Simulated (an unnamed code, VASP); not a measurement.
One calculation of AlV5N6, two programs

INCAR

```
SYSTEM = AlV5N6
  PREC = Accurate
  ENCUT = 520
  EDIFF = 1E-6
  ISMEAR = 0
  SIGMA = 0.1
  LREAL = .False.
  LASPH = .True.
  NELM = 150
  ALGO = Normal
  ISIF = 2
  LWAVE = .False.
  LCHARG = .False.
  ISPIN = 2
  MAGMOM = 0 -2 2 2 -2 -2 0 0 0 0 0 0
  LORBIT = 11
  LMAXMIX = 4
  GGA = PE
  NBANDS = 65
```

KPOINTS

```
Automatic mesh
0
Gamma
  6 4 2
  0 0 0
```

Contents of POSCAR:

```
AlV5N6
1.0
    3.2575709500      0.0000000000      0.0000000000
    0.0000000000      4.6069010200      0.0000000000
    0.0000000000      0.0000000000      9.7727128500
Al V N
1 5 6
Direct
    0.5000000000      0.5000000000      0.0000000000
    0.0000000000      0.0000000000      0.8333333300
    0.0000000000      0.0000000000      0.1666666700
    0.5000000000      0.5000000000      0.3333333300
    0.0000000000      0.0000000000      0.5000000000
    0.5000000000      0.5000000000      0.6666666700
    0.0000000000      0.5000000000      0.8333333300
    0.5000000000      0.0000000000      0.0000000000
    0.0000000000      0.5000000000      0.1666666700
    0.5000000000      0.0000000000      0.3333333300
    0.0000000000      0.5000000000      0.5000000000
    0.5000000000      0.0000000000      0.6666666700
```

Input for the unnamed code:

```yaml
crystal:
  lattice:
    - [3.25757095, 0.0, 0.0]
    - [0.0, 4.60690102, 0.0]
    - [0.0, 0.0, 9.77271285]
  atoms:
    - { symbol: Al, position: [0.5, 0.5, 0.0] }
    - { symbol: V, position: [0.0, 0.0, 0.83333333], spin: -2.0 }
    - { symbol: V, position: [0.0, 0.0, 0.16666667], spin: 2.0 }
    - { symbol: V, position: [0.5, 0.5, 0.33333333], spin: 2.0 }
    - { symbol: V, position: [0.0, 0.0, 0.5], spin: -2.0 }
    - { symbol: V, position: [0.5, 0.5, 0.66666667], spin: -2.0 }
    - { symbol: "N", position: [0.0, 0.5, 0.83333333] }
    - { symbol: "N", position: [0.5, 0.0, 0.0] }
    - { symbol: "N", position: [0.0, 0.5, 0.16666667] }
    - { symbol: "N", position: [0.5, 0.0, 0.33333333] }
    - { symbol: "N", position: [0.0, 0.5, 0.5] }
    - { symbol: "N", position: [0.5, 0.0, 0.66666667] }
basis:
  ecutwfc: 420
kpoints:
  mp_grid: { grid: [6, 4, 2] }
hamiltonian:
  xc: pbe
scf:
  occupations: { method: gaussian, width: 0.1 }
  lower_state_search: "off"
output:
  forces: true
  stress: true
  eigenvalues: true
  populations: true
magnetization:
  spin_polarized: true
```

Alike in both runs: task single point; functional PBE; k mesh 6 × 4 × 2; occupations gaussian, width 0.1 eV; collinear spin.

```csv
,VASP,unnamed code
version,VASP 6.6.1,unnamed code
potentials or method,"VASP PAW PBE potentials, release 64 (Al, V_sv, N)","scalar-relativistic, plane waves, PAW"
plane-wave cutoff (eV),520,420
valence electrons in the cell,98,98
```

|  | VASP | unnamed code | unnamed code less VASP |
| --- | --- | --- | --- |
| gap on the k mesh at the Fermi level (eV) | none | none | - |
| rms of the force components (eV/Å) | 0.207 | 0.207 | -0.0003 |
| net moment per atom (μB) | 0.15 | 0.15 | 0.000 |
| size of the moment on the site where the two differ most (μB) | 1.80 | 1.62 | -0.181 |

Site moments also hang on the region over which each program counts them. Atom by atom the forces differ by 0.003 eV/Å (rms over components). A gap of «none» marks a metal or a gap that the smearing closes. With one functional, cell and mesh, what is left measures potentials, basis and numerics.

How long it took:

|  | unnamed code | VASP |
| --- | --- | --- |
| wall time | 23 s | not given |
| run on | 4 threads | 1 core |
| processor | Arm Neoverse V2 | Intel Xeon Platinum 8488C (Sapphire Rapids) |
| launch command | `dft run input.yaml --threads 4 --pin off --max-ram 8192MiB --backend cpu --events-out ev --progress --plain --runs-dir out` | `mpirun -np 1 vasp_std > vasp.out` |

Each time is that of a single run on a host shared with other jobs, which can slow it. A time includes anything else that the run computed. The unnamed code was a development build. These times show the scale of the cost.
